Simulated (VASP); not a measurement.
TaAs: single point with LDA

Crystal: TaAs.

```
Ta As
1.0
    -1.70298    1.70298    5.75406
     1.70298   -1.70298    5.75406
     1.70298    1.70298   -5.75406
Ta As
2 2
Cartesian
  1.7030 0.0000 5.7577
  0.0000 0.0000 8.6347
  1.7030 0.0000 0.9469
  0.0000 0.0000 3.8240
```

| Item | Value |
| --- | --- |
| Program | VASP 6.6.1 |
| Task | single point |
| Functional | LDA |
| Potentials or basis | VASP PAW LDA potentials, release 64 (Ta_sv_GW, As_d) |
| Cutoff | 510 eV |
| k mesh | 18 × 18 × 18 |
| Occupations | fermi-dirac, width 0.15 eV |
| Spin | no spin polarisation |

- Pressure: 0.3 GPa
- Largest force: 0.004 eV/Å
- Band gap on the k mesh: zero (bands 28 and 29 overlap by 0.05 eV)

Forces on the atoms (eV/Å):
```
Ta   0.000  0.000  0.004
Ta   0.000  0.000  0.004
As   0.000  0.000 -0.004
As   0.000  0.000 -0.004
```

Stress tensor (GPa, compression positive):
```
0.38 0.00 0.00
0.00 0.38 0.00
0.00 0.00 0.27
```

Levels at points of the mesh, in eV from the Fermi level:
| k point | band 24 | band 25 | band 26 | band 27 | band 28 | band 29 | band 30 | band 31 | band 32 | band 33 |
| --- | --- | --- | --- | --- | --- | --- | --- | --- | --- | --- |
| (0.00, 0.00, 0.00) | -2.48 | -2.38 | -1.96 | -1.60 | -1.60 | 0.96 | 1.68 | 2.54 | 3.28 | 3.28 |
| (0.50, 0.00, 0.00) | -3.51 | -2.49 | -2.23 | -1.58 | -0.16 | 0.16 | 1.49 | 2.43 | 2.60 | 3.23 |
| (0.50, 0.50, 0.00) | -5.14 | -3.15 | -3.15 | -1.04 | -1.04 | 2.97 | 2.97 | 3.27 | 3.27 | 4.13 |
| (0.50, 0.50, 0.50) | -2.93 | -2.88 | -2.88 | -0.82 | -0.82 | 1.30 | 1.30 | 2.47 | 2.47 | 3.38 |

Run time: 35 min on 1 thread of AMD EPYC 9R45 96-Core Processor (Zen 5) (shared host), peak memory 1 GiB.

Caveat: spin-orbit coupling is left out, which moves the levels of the heavy elements.
